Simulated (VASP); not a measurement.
Wanted: the native input for a VASP 6.6.1 run.

```yaml
Task: G0W0 quasiparticle levels
Functional: LDA
Potentials_or_basis: VASP PAW LDA potentials, release 64 (Mg_GW, Se_GW)
Cutoff: 500 eV
k_mesh: 6 × 6 × 6
Occupations: gaussian, width 0.01 eV
Spin: no spin polarisation
Dipole_correction: no
GW_scheme: G0W0
GW_iterations: 1
Cutoff_of_the_response_function: 60
Frequency_points: 48
Empty_bands: 30
Further_INCAR_settings: ALGO = EVGW0; EDIFF = 1e-08; NBANDS = 34
```

Crystal: MgSe.

```
CELL_PARAMETERS angstrom
0.00000 2.73628 2.73628
2.73628 0.00000 2.73628
2.73628 2.73628 0.00000
ATOMIC_POSITIONS crystal
Mg 0.00000 0.00000 0.00000
Se 0.50000 0.50000 0.50000
```

These files were run (other wordings do the same):

POSCAR

```
MgSe
1.0
    0.0000000000      2.7362756107      2.7362756107
    2.7362756107      0.0000000000      2.7362756107
    2.7362756107      2.7362756107      0.0000000000
Mg Se
1 1
Direct
    0.0000000000      0.0000000000      0.0000000000
    0.5000000000      0.5000000000      0.5000000000
```

INCAR.step1

```
  PREC = Accurate
  ENCUT = 500
  EDIFF = 1E-8
  ISMEAR = 0
  SIGMA = 0.01
  LREAL = F
  LASPH = T
  NELM = 80
  ALGO = Normal
  LWAVE = T
  LCHARG = F
```

INCAR.step2

```
  PREC = Accurate
  ENCUT = 500
  EDIFF = 1E-8
  ISMEAR = 0
  SIGMA = 0.01
  LREAL = F
  LASPH = T
  NELM = 1
  ALGO = Exact
  LWAVE = T
  LCHARG = F
  NBANDS = 34
  LOPTICS = T
  ISTART = 1
```

INCAR.step3

```
  PREC = Accurate
  ENCUT = 500
  EDIFF = 1E-8
  ISMEAR = 0
  SIGMA = 0.01
  LREAL = F
  LASPH = T
  ALGO = EVGW0
  LWAVE = F
  LCHARG = F
  NELMGW = 1
  NBANDS = 34
  ENCUTGW = 60
  NOMEGA = 48
  PRECFOCK = Fast
  ISTART = 1
  NBANDSGW = 12
```

KPOINTS

```
Automatic mesh
0
Gamma
  6 6 6
```

Potentials or basis: VASP PAW LDA potentials, release 64 (Mg_GW, Se_GW).

The run is started by

```console
$ cat potpaw_LDA.64/Mg_GW/POTCAR potpaw_LDA.64/Se_GW/POTCAR > POTCAR
$ cp INCAR.step1 INCAR
$ mpirun -np 1 vasp_std > vasp.out
$ cp INCAR.step2 INCAR
$ mpirun -np 1 vasp_std > vasp.out
$ cp INCAR.step3 INCAR
$ mpirun -np 1 vasp_std > vasp.out
```

It gave:

```
Quasiparticle gap                                   : 2.65 eV
Least direct quasiparticle gap                      : 3.53 eV
Band gap of the starting levels on the mesh         : 1.62 eV
Least direct gap of the starting levels on the mesh : 2.31 eV
```

Caveat: bands, screening cutoff and mesh are small and nothing is extrapolated, so the quasiparticle values aren't converged.

Run time: 3.2 min on 1 thread of Intel(R) Xeon(R) Platinum 8375C CPU @ 2.90GHz (Ice Lake), with other jobs on the host, peak memory 0.51 GiB.
